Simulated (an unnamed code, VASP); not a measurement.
Two plane-wave programs on YN

```
CELL_PARAMETERS angstrom
0.00000 2.41016 2.41016
2.41016 0.00000 2.41016
2.41016 2.41016 0.00000
ATOMIC_POSITIONS crystal
Y 0.00000 0.00000 0.00000
N 0.50000 0.50000 0.50000
```

Alike in both runs: functional LDA; k mesh 10 × 10 × 10; occupations gaussian, width 0.01 eV; no spin polarisation.

The unnamed code relaxed the structure, and its values are those at the end. VASP's run is a single point on that final structure, the one shown.

|  | VASP | unnamed code |
| --- | --- | --- |
| version | VASP 6.6.1 | unnamed code |
| potentials or method | VASP PAW LDA potentials, release 64 (Y_sv, N) | scalar-relativistic, plane waves, PAW |
| plane-wave cutoff (eV) | 600 | 420 |
| valence electrons in the cell | 16 | 16 |

```csv
,VASP,unnamed code,unnamed code less VASP
gap on the k mesh at the Fermi level (eV),0.01,0.02,+0.008
least direct gap on the mesh (eV),0.36,0.37,+0.011
pressure (GPa),0.1,0.0,-0.12
```

The unnamed code warns that its potentials were made for another functional, while VASP's fit it. LDA's correlation is that of Perdew and Zunger in VASP and of Perdew and Wang (1992) in the unnamed code.

Time and hardware:

|  | unnamed code | VASP |
| --- | --- | --- |
| wall time | 4.2 s | not given |
| run on | 4 threads | 1 core |
| processor | Intel Xeon Platinum 8259CL (Skylake/Cascade Lake) | Intel Xeon 8259CL |
| launch command | `dft run input.yaml --threads 4 --pin off --max-ram 10240MiB --backend cpu --events-out ev --progress --plain --runs-dir out` | `mpirun -np 1 vasp_std > vasp.out` |

Each time is that of a single run on a host shared with other jobs, which can slow it. The unnamed code's time covers its whole relaxation, of 7 steps. The unnamed code was a development build. These times show the scale of the cost.
